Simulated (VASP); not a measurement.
Crystal: GaAs2.

```xyz
6
Lattice="-3.7700 3.7700 2.2150 3.7700 -3.7700 2.2150 3.7700 3.7700 -2.2150" Properties=species:S:1:pos:R:3 pbc="T T T"
Ga    0.0000    0.0000    0.0000
Ga    0.0000    3.7700    1.1075
As    3.3176    1.8850    0.5537
As    1.8850    3.3176   -0.5537
As    0.4524    1.8850    2.7688
As    1.8850    0.4524    1.6613
```

- Program: VASP 6.6.1
- Task: relaxation of cell and atoms
- Functional: PBE
- Potentials or basis: VASP PAW PBE potentials, release 64 (Ga_d, As)
- Cutoff: 600 eV
- k mesh: 4 × 4 × 4
- Occupations: gaussian, width 0.2 eV
- Spin: no spin polarisation

At the start: pressure 15.1 GPa; volume 20.99 Å³/atom.

Q: Where does the relaxation end?

A: Over 6 steps the energy falls by 188.3 meV/atom and the volume is 25.14 Å³/atom (+19.8 %); space group I4_122 (No. 98, to 0.1 Å) before and after.

Step by step:
```
step  energy change (eV)  largest force (eV/Å)  pressure (GPa)  volume (Å³)
   1              0.0000                2.2277           15.07       125.93
   2             -0.6524                1.0793           -5.30       165.43
   3             -1.1055                0.2090            0.21       147.36
   4             -1.1057                0.1778            0.41       146.91
   5             -1.1181                0.1208            0.25       148.02
   6             -1.1298                0.0369           -0.13       150.84
```

Final structure:
```
CELL_PARAMETERS angstrom
-3.97001 3.97001 2.39255
3.97001 -3.97001 2.39255
3.97001 3.97001 -2.39255
ATOMIC_POSITIONS crystal
Ga 0.00000 0.00000 0.00000
Ga 0.75000 0.25000 0.50000
As 0.37500 0.56986 0.69486
As 0.31986 0.12500 0.69486
As 0.87500 0.68014 0.30514
As 0.43014 0.62500 0.30514
```

Caveat: the k points lie up to 0.38 Å⁻¹ apart in the final cell, too coarse for converged energies and pressures of a metal; the volume moved by over 15 % at a fixed basis, so the end points are rough; the relaxation stopped at a loose force limit of 0.08 eV/Å, so its end isn't a converged minimum.

Run time: the PBE cell relaxation behind this (6 atoms in its input) took 6.9 min of wall time on one MPI rank of Intel Xeon Platinum 8375C (Ice Lake). Launch command: `mpirun -np 1 vasp_std > vasp.out`. The host was shared with other jobs, which can slow a run.
